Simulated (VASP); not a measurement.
B16As15 (a cell with a defect), 31 atoms in the cell. The cell holds a defect, 31 atoms: a = 8.330 Å, b = 8.330 Å, c = 8.330 Å, α = 109.47°, β = 109.47°, γ = 109.47°. 

- Program: VASP 6.6.1
- Task: single point
- Functional: PBE
- Potentials or basis: VASP PAW PBE potentials, release 64 (B, As)
- Cutoff: 420 eV
- k mesh: 1 × 1 × 1, shifted
- Occupations: fermi-dirac, width 0.01 eV
- Spin: no spin polarisation
- Dipole correction: no
- Charge: 1
- Further INCAR settings: LREAL = Auto; ALGO = Normal; EDIFF = 1e-06; NBANDS = 82; NELECT = 122.0

Potentials or basis: VASP PAW PBE potentials, release 64 (B, As).

Launch:

```bash
$ cat potpaw_PBE.64/B/POTCAR potpaw_PBE.64/As/POTCAR > POTCAR
$ mpirun -np 1 vasp_std > vasp.out
```

Hardware: 1 thread of Intel(R) Xeon(R) Processor (Emerald Rapids), on a shared host.

Task: Estimate the wall time of this run.

Result: Run time: 91 s on 1 thread of Intel(R) Xeon(R) Processor (Emerald Rapids), on a shared host, peak memory 0.39 GiB. Counts: scf iterations 13, k points 1.
